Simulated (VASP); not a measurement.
# Ti4HC5 in VASP: further runs

The runs below take Ti4HC5 through single point, relaxation of the atoms, with r2SCAN.

Everything below comes from runs of VASP 6.6.1. Logs are shortened: lines on timing, memory, paths and dates and some standing lists are left out, and cuts for length are marked.

### Step 1. The cell of the first run

The cell holds a slab with vacuum, 10 atoms: a = 3.060 Å, b = 3.060 Å, c = 28.846 Å, α = 90.00°, β = 90.00°, γ = 120.00°.

### Step 2. Single point, r2SCAN

Input file POSCAR:

```
Ti4HC5
1.0
    3.0603581490      0.0000000000      0.0000000000
   -1.5301790745      2.6503479017      0.0000000000
    0.0000000000      0.0000000000     28.8457018777
C Ti H
5 4 1
Direct
    0.3333333333      0.6666666667      0.2946712836
    0.0000000000      0.0000000000      0.3812967357
    0.6666666667      0.3333333333      0.4679683125
    0.3333333333      0.6666666667      0.5555914037
    0.0000000000      0.0000000000      0.6436073285
    0.6666666667      0.3333333333      0.3379840097
    0.3333333333      0.6666666667      0.4246094617
    0.0000000000      0.0000000000      0.5107318772
    0.6666666667      0.3333333333      0.5973614566
    0.0000000000      0.0000000000      0.6813415202
```

Input file INCAR.step1:

```
  ALGO = Normal
  DIPOL = 0.5 0.5 0.490
  EDIFF = 1E-4
  ENCUT = 520
  GGA = PE
  IDIPOL = 3
  ISMEAR = 0
  LASPH = True
  LCHARG = False
  LDIPOL = True
  LREAL = False
  LWAVE = True
  NBANDS = 46
  NELM = 80
  PREC = Accurate
  SIGMA = 0.1
```

Input file INCAR.step2:

```
  ALGO = Normal
  DIPOL = 0.5 0.5 0.490
  EDIFF = 1E-6
  ENCUT = 520
  IDIPOL = 3
  ISIF = 2
  ISMEAR = 0
  ISTART = 1
  LASPH = True
  LCHARG = False
  LDIPOL = True
  LMIXTAU = True
  LREAL = False
  LWAVE = False
  METAGGA = R2SCAN
  NBANDS = 46
  NELM = 80
  PREC = Accurate
  SIGMA = 0.1
```

Input file KPOINTS:

```
k-points
0
Gamma
  12 12 1
```

Potentials or basis: VASP PAW PBE potentials, release 64 (C, Ti_sv, H).

Started as:

```
cat potpaw_PBE.64/C/POTCAR potpaw_PBE.64/Ti_sv/POTCAR potpaw_PBE.64/H/POTCAR > POTCAR
cp INCAR.step1 INCAR
mpirun -np 1 vasp_std > vasp.out
cp INCAR.step2 INCAR
mpirun -np 1 vasp_std > vasp.out
```

OUTCAR:

```text
EDIFF = 1E-6
   ENCUT = 520
   ISIF = 2
   ISMEAR = 0
   ISTART = 1
   LASPH = True
   LREAL = False
   METAGGA = R2SCAN
   NELM = 80
   PREC = Accurate

 ion  position               nearest neighbor table
   1  0.333  0.667  0.295-   6 2.16   6 2.16   6 2.16
   2  0.000  0.000  0.381-   6 2.16   7 2.16   6 2.16   7 2.16   6 2.16   7 2.16
   3  0.667  0.333  0.468-   8 2.15   8 2.15   8 2.15   7 2.16   7 2.16   7 2.16
   4  0.333  0.667  0.556-   9 2.14   9 2.14   9 2.14   8 2.19   8 2.19   8 2.19
   5  0.000  0.000  0.644-  10 1.09   9 2.21   9 2.21   9 2.21
   6  0.667  0.333  0.338-   2 2.16   2 2.16   2 2.16   1 2.16   1 2.16   1 2.16
   7  0.333  0.667  0.425-   2 2.16   2 2.16   2 2.16   3 2.16   3 2.16   3 2.16
   8  0.000  0.000  0.511-   3 2.15   3 2.15   3 2.15   4 2.19   4 2.19   4 2.19
   9  0.667  0.333  0.597-   4 2.14   4 2.14   4 2.14   5 2.21   5 2.21   5 2.21
  10  0.000  0.000  0.681-   5 1.09

  LATTYP: Found a hexagonal cell.
 ALAT       =     3.0603581490
 C/A-ratio  =     9.4255967679

  Lattice vectors:

 A1 = (   3.0603581490,   0.0000000000,   0.0000000000)
 A2 = (  -1.5301790745,   2.6503479017,   0.0000000000)
 A3 = (   0.0000000000,   0.0000000000,  28.8457018777)

Analysis of symmetry for initial positions (statically):
=====================================================================
 Subroutine PRICEL returns:
 Original cell was already a primitive cell.

 Routine SETGRP: Setting up the symmetry group for a
 hexagonal supercell.

 Subroutine GETGRP returns: Found  6 space group operations
 (whereof  6 operations were pure point group operations)
 out of a pool of 24 trial point group operations.

The static configuration has the point symmetry C_3v.

Analysis of symmetry for dynamics (positions and initial velocities):
=====================================================================
 Subroutine PRICEL returns:
 Original cell was already a primitive cell.

 Routine SETGRP: Setting up the symmetry group for a
 hexagonal supercell.

 Subroutine GETGRP returns: Found  6 space group operations
 (whereof  6 operations were pure point group operations)
 out of a pool of 24 trial point group operations.

The dynamic configuration has the point symmetry C_3v.

 Subroutine INISYM returns: Found  6 space group operations
 (whereof  6 operations are pure point group operations),
 and found     1 'primitive' translations

----------------------------------------------------------------------------------------

                                     Primitive cell

  volume of cell :     233.9679

  direct lattice vectors                    reciprocal lattice vectors
     3.060358149  0.000000000  0.000000000     0.326759141  0.188654478  0.000000000
    -1.530179074  2.650347902  0.000000000     0.000000000  0.377308956  0.000000000
     0.000000000  0.000000000 28.845701878     0.000000000  0.000000000  0.034667210

  length of vectors
     3.060358149  3.060358149 28.845701878     0.377308956  0.377308956  0.034667210

  position of ions in fractional coordinates (direct lattice)
     0.333333333  0.666666667  0.294671284
     0.000000000  0.000000000  0.381296736
     0.666666667  0.333333333  0.467968312
     0.333333333  0.666666667  0.555591404
     0.000000000  0.000000000  0.643607329
     0.666666667  0.333333333  0.337984010
     0.333333333  0.666666667  0.424609462
     0.000000000  0.000000000  0.510731877
     0.666666667  0.333333333  0.597361457
     0.000000000  0.000000000  0.681341520

  ion indices of the primitive-cell ions
   primitive index   ion index
                 1           1
                 2           2
                 3           3
                 4           4
                 5           5
                 6           6
                 7           7
                 8           8
                 9           9
                10          10

----------------------------------------------------------------------------------------

 KPOINTS: k-points

Automatic generation of k-mesh.
 Grid dimensions read from file:
 generate k-points for:   12   12    1

 Generating k-lattice:

  Cartesian coordinates                     Fractional coordinates (reciprocal lattice)
     0.027229928  0.015721207  0.000000000     0.083333333 -0.000000000  0.000000000
     0.000000000  0.031442413  0.000000000     0.000000000  0.083333333  0.000000000
     0.000000000  0.000000000  0.034667210     0.000000000  0.000000000  1.000000000

  Length of vectors
     0.031442413  0.031442413  0.034667210

  Shift w.r.t. Gamma in fractional coordinates (k-lattice)
     0.000000000  0.000000000  0.000000000

 Subroutine IBZKPT returns following result:
 ===========================================

 Found     19 irreducible k-points:

 Following reciprocal coordinates:
            Coordinates               Weight
  0.000000  0.000000  0.000000      1.000000
  0.083333  0.000000  0.000000      6.000000
  0.166667  0.000000  0.000000      6.000000
  0.250000  0.000000  0.000000      6.000000
  0.333333  0.000000  0.000000      6.000000
  0.416667  0.000000  0.000000      6.000000
[... 11 lines left out ...]
  0.333333  0.250000  0.000000     12.000000
  0.333333  0.333333  0.000000      2.000000
   k-points           NKPTS =     19   k-points in BZ     NKDIM =     19   number of bands    NBANDS=     46
   number of dos      NEDOS =    301   number of ions     NIONS =     10
   total plane-waves  NPLWV = 124416
   dimension x,y,z NGX =    24 NGY =   24 NGZ =  216
   dimension x,y,z NGXF=    48 NGYF=   48 NGZF=  432
   ions per type =               5   4   1
   NGX,Y,Z   is equivalent  to a cutoff of  13.04, 13.04, 12.45 a.u.
   NGXF,Y,Z  is equivalent  to a cutoff of  26.07, 26.07, 24.90 a.u.
 SYSTEM =  unknown system
   PREC   = accura    normal or accurate (medium, high low for compatibility)
   ISTART =      1    job   : 0-new  1-cont  2-samecut
   ICHARG =      0    charge: 1-file 2-atom 10-const
   ISPIN  =      1    spin polarized calculation?
   LNONCOLLINEAR =      F non collinear calculations
   LSORBIT =      F    spin-orbit coupling
   LASPH  =      T    aspherical Exc in radial PAW
   ENCUT  =  520.0 eV  38.22 Ry    6.18 a.u.   5.69  5.69 53.63*2*pi/ulx,y,z
   NELM   =     80;   NELMIN=  2; NELMDL=  0     # of ELM steps
   EDIFF  = 0.1E-05   stopping-criterion for ELM
   LREAL  =      F    real-space projection
   EDIFFG = 0.1E-04   stopping-criterion for IOM
   NSW    =      0    number of steps for IOM
   IBRION =     -1    ionic relax: 0-MD 1-quasi-New 2-CG
   NFREE  =      0    steps in history (QN), initial steepest desc. (CG)
   ISIF   =      2    stress and relaxation
   ISYM   =      2    0-nonsym 1-usesym 2-fastsym
   POTIM  = 0.5000    time-step for ionic-motion
   TEBEG  =    0.0;   TEEND  =   0.0 temperature during run
   PSTRESS=    0.0 pullay stress
   NELECT =      69.0000    total number of electrons
   NUPDOWN=      -1.0000    fix difference up-down
   EMIN   =  10.00;   EMAX   =-10.00  energy-range for DOS
   EFERMI =   0.00;   METHOD = LEGACY
   ISMEAR =     0;   SIGMA  =   0.10  broadening in eV -4-tet -1-fermi 0-gaus
   EFERMI_NEDOS =   21; number of points for ismear=-14 and -15
   IALGO  =     38    algorithm
   IMIX   =      4    mixing-type and parameters
     AMIX     =   0.40;   BMIX     =  1.00
     AMIX_MAG =   1.60;   BMIX_MAG =  1.00
  volume/ion in A,a.u.               =      23.40       157.89
  Fermi-wavevector in a.u.,A,eV,Ry     =   1.089697  2.059229 16.156098  1.187440
  Thomas-Fermi vector in A             =   2.225906
   LORBIT       =      0    0 simple, 1 ext, 2 COOP (PROOUT), +10 PAW based schemes
   METAGGA = R2SCAN    functional components
   LHFCALC =     F    Hartree Fock is set to
   AEXX    =    0.0000 exact exchange contribution
   IVDW    =     0    specifies the selected vdW correction
   LEPSILON=     F    determine dielectric tensor
   LRPA    =     F    only Hartree local field effects (RPA)
 non-spin polarized calculation
 Gauss-broadening in eV      SIGMA  =   0.10
  energy-cutoff  :      520.00
  volume of cell :      233.97
 maximum number of plane-waves:      6335
 NGX is ok and might be reduce to    24

 number of electron      68.9999987 magnetization

 dipolmoment           0.000000      0.000000     -0.096229 electrons x Angstroem

 Free energy of the ion-electron system (eV)
  ---------------------------------------------------
  ext. energy  EPLUGINS =         0.00000000
  ---------------------------------------------------
  free energy    TOTEN  =      -106.18941015 eV

  energy without entropy =     -106.17285641  energy(sigma->0) =     -106.18113328

 E-fermi :  -0.0441     XC(G=0):  -5.8517

 val. band max:       -0.1261861830   @ k =   0.2500   0.2500   0.0000
 cond. band min:       0.0206387743   @ k =   0.1667   0.1667   0.0000
 fundamental gap:      0.1468249574
 Fermi energy:        -0.0441034233

 k-point     1 :       0.0000    0.0000    0.0000
  band No.  band energies     occupation
      1     -59.1083      2.00000
      2     -59.0655      2.00000
      3     -58.8654      2.00000
      4     -58.6392      2.00000
      5     -34.5203      2.00000
      6     -34.2813      2.00000
[... 38 lines left out ...]
     45       2.9211      0.00000
     46       2.9211      0.00000

 k-point     2 :       0.0833    0.0000    0.0000
  band No.  band energies     occupation
      1     -59.1043      2.00000
      2     -59.0626      2.00000
      3     -58.8622      2.00000
      4     -58.6358      2.00000
      5     -34.5106      2.00000
      6     -34.2829      2.00000
[... 38 lines left out ...]
     45       2.9897      0.00000
     46       3.0879      0.00000

 k-point     3 :       0.1667    0.0000    0.0000
  band No.  band energies     occupation
      1     -59.0933      2.00000
      2     -59.0548      2.00000
      3     -58.8534      2.00000
      4     -58.6265      2.00000
      5     -34.4846      2.00000
      6     -34.3042      2.00000
[... 38 lines left out ...]
     45       3.4188      0.00000
     46       3.4396      0.00000

 k-point     4 :       0.2500    0.0000    0.0000
  band No.  band energies     occupation
      1     -59.0780      2.00000
      2     -59.0443      2.00000
      3     -58.8414      2.00000
      4     -58.6137      2.00000
      5     -34.4547      2.00000
      6     -34.3780      2.00000
[... 675 lines left out ...]
     45       3.8404      0.00000
     46       4.0099      0.00000

 k-point    18 :       0.3333    0.2500    0.0000
  band No.  band energies     occupation
      1     -59.0391      2.00000
      2     -59.0219      2.00000
      3     -58.8129      2.00000
      4     -58.5834      2.00000
      5     -34.4967      2.00000
      6     -34.4593      2.00000
[... 38 lines left out ...]
     45       3.9065      0.00000
     46       3.9286      0.00000

 k-point    19 :       0.3333    0.3333    0.0000
  band No.  band energies     occupation
      1     -59.0366      2.00000
      2     -59.0209      2.00000
      3     -58.8113      2.00000
      4     -58.5817      2.00000
      5     -34.4556      2.00000
      6     -34.4391      2.00000
[... 38 lines left out ...]
     45       3.8890      0.00000
     46       3.9935      0.00000

------------------------ aborting loop because EDIFF is reached ----------------------------------------

 vacuum level on the upper side and lower side of the slab       (xc-potential included)        -1.083         1.038

  FORCE on cell =-STRESS in cart. coord.  units (eV):
  Direction    XX          YY          ZZ          XY          YZ          ZX
  --------------------------------------------------------------------------------------
  -------------------------------------------------------------------------------------
  Total       -2.6722153     -2.6722153     -0.9210065      0.0000000      0.0000000     -0.0000000
  in kB      -18.2989331    -18.2989331     -6.3069154      0.0000000      0.0000000     -0.0000000
  external PRESSURE =     -14.3015939 kB  Pullay stress =       0.0000000 kB

 VOLUME and BASIS-vectors are now :
 -----------------------------------------------------------------------------
  energy-cutoff  :      520.00
  volume of cell :      233.97
      direct lattice vectors                 reciprocal lattice vectors
     3.060358149  0.000000000  0.000000000     0.326759141  0.188654478  0.000000000
    -1.530179074  2.650347902  0.000000000     0.000000000  0.377308956  0.000000000
     0.000000000  0.000000000 28.845701878     0.000000000  0.000000000  0.034667210

 POSITION                                       TOTAL-FORCE (eV/Angst)
 -----------------------------------------------------------------------------------
     -0.00000      1.76690      8.50000         0.000000     -0.000000      1.040867
      0.00000      0.00000     10.99877         0.000000      0.000000     -0.298235
      1.53018      0.88345     13.49887         0.000000     -0.000000      0.002752
     -0.00000      1.76690     16.02642         0.000000     -0.000000     -0.014833
      0.00000      0.00000     18.56531        -0.000000     -0.000000     -0.061336
      1.53018      0.88345      9.74939         0.000000     -0.000000     -0.930444
     -0.00000      1.76690     12.24816         0.000000      0.000000      0.129857
      0.00000      0.00000     14.73242         0.000000     -0.000000      0.003178
      1.53018      0.88345     17.23131        -0.000000      0.000000      0.065172
      0.00000      0.00000     19.65377         0.000000     -0.000000      0.063023
 -----------------------------------------------------------------------------------
    total drift:                               -0.000001      0.000000      0.001013

  FREE ENERGIE OF THE ION-ELECTRON SYSTEM (eV)
  ---------------------------------------------------
  free  energy   TOTEN  =      -106.1894101513 eV

  energy  without entropy=     -106.1728564091  energy(sigma->0) =     -106.18113328

 vacuum level on the upper side and lower side of the slab         4.670         6.825
```

Run time: 32 min. Hardware: 1 thread of Intel Xeon Platinum 8375C at 2.90GHz (Ice Lake), shared host; peak memory 0.46 GiB.

What came out:

```yaml
Free_energy: -106.1894 eV
Largest_force: 1.041 eV/Å
Band_gap_on_the_k_mesh: zero (an odd number of electrons rules out a gap without spin polarisation)
```

Forces on the atoms (eV/Å):
```
C    0.000  0.000  1.041
C    0.000  0.000 -0.298
C    0.000  0.000  0.003
C    0.000  0.000 -0.015
C    0.000  0.000 -0.061
Ti   0.000  0.000 -0.930
Ti   0.000  0.000  0.130
Ti   0.000  0.000  0.003
Ti   0.000  0.000  0.065
H    0.000  0.000  0.063
```

Levels at points of the mesh, in eV from the Fermi level:
| k point | band 31 | band 32 | band 33 | band 34 | band 35 | band 36 | band 37 | band 38 |
| --- | --- | --- | --- | --- | --- | --- | --- | --- |
| (0.00, 0.00, 0.00) | -1.09 | 0.32 | 0.36 | 0.36 | 1.17 | 1.17 | 1.70 | 1.79 |
| (0.50, 0.00, 0.00) | -2.23 | -1.46 | -1.32 | -0.91 | 0.19 | 0.35 | 0.64 | 1.27 |

Caveat: the PAW data sets were made with another functional, which shifts forces and pressure a little; an odd number of electrons without spin polarisation forces a metal; a magnetic or distorted state may lie lower.

(Part 1 of 2 ends here.)

The gap in the log of VASP goes by the Fermi energy; the results here count the filled bands.